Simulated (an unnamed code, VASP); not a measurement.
# One calculation of Al2InN3, two programs

INCAR

```
PREC = Accurate
ENCUT = 520
EDIFF = 1E-7
ISMEAR = 0
SIGMA = 0.01
LREAL = F
LASPH = T
NELM = 100
ALGO = Normal
ISIF = 2
LWAVE = F
LCHARG = T
GGA = PE
LELF = T
LVHAR = T
NBANDS = 26
```

Contents of KPOINTS:

```
regular mesh
0
Gamma
  8 8 8
```

POSCAR

```
Al2InN3
1.0
   -1.6198940707      4.8974023081      2.3074928842
    1.6198940707     -4.8974023081      2.3074928842
    1.6198940707      4.8974023081     -2.3074928842
Al N In
2 3 1
Direct
    0.6716146606      1.0011716692      0.6704429914
    0.3307286779      0.0011716692      0.3295570086
    0.4578117915      0.2745205120      0.1832912795
    0.0912292325      0.2745205120      0.8167087205
    0.6957414195      0.1957414195      0.5000000000
    0.0028742180      0.0028742180      0.0000000000
```

Input for the unnamed code:

```yaml
crystal:
  lattice:
    - [-1.6198940707, 4.8974023081, 2.3074928842]
    - [1.6198940707, -4.8974023081, 2.3074928842]
    - [1.6198940707, 4.8974023081, -2.3074928842]
  atoms:
    - { symbol: Al, position: [0.6716146606, 1.0011716692, 0.6704429914] }
    - { symbol: "N", position: [0.4578117915, 0.274520512, 0.1832912795] }
    - { symbol: Al, position: [0.3307286779, 0.0011716692, 0.3295570086] }
    - { symbol: "N", position: [0.0912292325, 0.274520512, 0.8167087205] }
    - { symbol: In, position: [0.002874218, 0.002874218, 0.0] }
    - { symbol: "N", position: [0.6957414195, 0.1957414195, 0.5] }
kpoints:
  mp_grid: { grid: [8, 8, 8] }
hamiltonian:
  xc: pbe
scf:
  occupations: { method: fixed }
  n_extra_bands: 5
output:
  forces: true
  stress: true
  eigenvalues: true
```

Alike in both runs: task single point; functional PBE; k mesh 8 × 8 × 8; no spin polarisation.

```csv
,VASP,unnamed code
version,VASP 6.6.1,unnamed code
potentials or method,"VASP PAW PBE potentials, release 64 (Al, N, In_d)","plane waves, PAW"
plane-wave cutoff (eV),520,420
occupations,"gaussian, width 0.01 eV",fixed
valence electrons in the cell,34,34
```

```tsv
	VASP	unnamed code	unnamed code less VASP
gap on the k mesh at the Fermi level (eV)	1.64	1.64	+0.007
pressure (GPa)	-0.1	0.0	+0.08
rms of the force components (eV/Å)	0.012	0.000	-0.0117
```

Run times:

|  | unnamed code | VASP |
| --- | --- | --- |
| wall time | 7.5 s | not given |
| run on | 2 threads | 1 core |
| processor | Arm Neoverse V1 | Intel Xeon 6975P-C (Granite Rapids) |
| launch command | `dft run input.yaml --threads 2 --pin off --max-ram 3686MiB --backend cpu --events-out ev --progress --plain --runs-dir out` | `mpirun -np 1 vasp_std > vasp.out` |

Each time is that of a single run on a shared host, so it is rough. A run may also have computed things that aren't shown. The unnamed code was a development build.
